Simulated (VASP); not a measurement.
**Ba16H (a cell with a defect): single point with PBE+D3(BJ)**

Ba16H (a cell with a defect):

```
Ba H
1.0
    10.04000    0.00000    0.00000
     0.00000   10.04000    0.00000
     0.00000    0.00000   10.04000
Ba H
16 1
Direct
  0.00412 0.00014 0.00650
  0.49315 0.00014 0.99340
  0.99953 0.50014 0.01910
  0.00412 0.00014 0.49247
  0.25074 0.26971 0.24946
  0.51149 0.50014 0.99222
  0.49316 0.00014 0.50558
  0.73865 0.24290 0.24948
  0.99954 0.50014 0.47978
  0.25075 0.73059 0.24946
  0.24603 0.25713 0.74947
  0.51149 0.50014 0.50674
  0.73864 0.75738 0.24948
  0.75708 0.24414 0.74948
  0.24603 0.74314 0.74947
  0.75708 0.75613 0.74948
  0.12526 0.50016 0.24941
```

* Program: VASP 6.6.1
* Task: single point
* Functional: PBE
* Dispersion: D3(BJ)
* Potentials or basis: VASP PAW PBE potentials, release 64 (Ba_sv, H)
* Cutoff: 520 eV
* k mesh: 2 × 2 × 2
* Occupations: fermi-dirac, width 0.05 eV
* Spin: no spin polarisation

The pressure is -0.4 GPa and the largest force is 0.040 eV/Å. The band gap on the k mesh is zero (an odd number of electrons rules out a gap without spin polarisation). The dispersion energy per atom is -0.190 eV.

Forces in eV/Å, atoms in the order of the input:
```
Ba   0.003  0.000  0.001
Ba   0.001 -0.001  0.003
Ba  -0.019  0.001 -0.034
Ba   0.003  0.000 -0.003
Ba   0.018 -0.035  0.000
Ba  -0.001  0.000 -0.001
Ba   0.000  0.000 -0.001
Ba   0.000  0.000  0.000
Ba  -0.019  0.000  0.036
Ba   0.018  0.035 -0.001
Ba  -0.003  0.002  0.000
Ba   0.000  0.000 -0.001
Ba   0.000  0.000  0.000
Ba   0.001  0.001  0.000
Ba  -0.003 -0.001  0.000
Ba   0.001 -0.002  0.000
H    0.000  0.000  0.000
```

Stress tensor (GPa, compression positive):
```
-0.27  0.00  0.00
 0.00 -0.45  0.00
 0.00  0.00 -0.45
```

Levels at points of the mesh, in eV from the Fermi level:
```csv
k point,band 78,band 79,band 80,band 81,band 82,band 83,band 84,band 85
"(0.00, 0.00, 0.00)",-0.67,-0.59,-0.22,0.40,0.40,0.40,0.42,0.45
"(0.50, 0.00, 0.00)",-0.36,-0.36,-0.34,-0.34,-0.29,0.09,0.43,0.45
"(0.00, 0.50, 0.00)",-0.37,-0.34,-0.34,-0.29,-0.26,0.02,0.41,0.46
"(0.00, 0.00, 0.50)",-0.37,-0.34,-0.34,-0.29,-0.26,0.02,0.40,0.46
"(0.50, 0.50, 0.00)",-0.31,-0.30,-0.29,-0.07,0.10,0.10,0.14,0.24
"(0.00, 0.50, 0.50)",-0.29,-0.28,-0.28,-0.24,0.09,0.12,0.12,0.15
"(0.50, 0.00, 0.50)",-0.31,-0.30,-0.29,-0.07,0.10,0.10,0.14,0.24
"(0.50, 0.50, 0.50)",0.14,0.18,0.18,0.19,0.20,0.23,0.23,0.23
```

It took 23 min on 1 thread of Oxide Virtual Turin-like Processor (shared host), peak memory 1.2 GiB.

Caveat: spin-orbit coupling is left out, which moves the levels of the heavy elements.
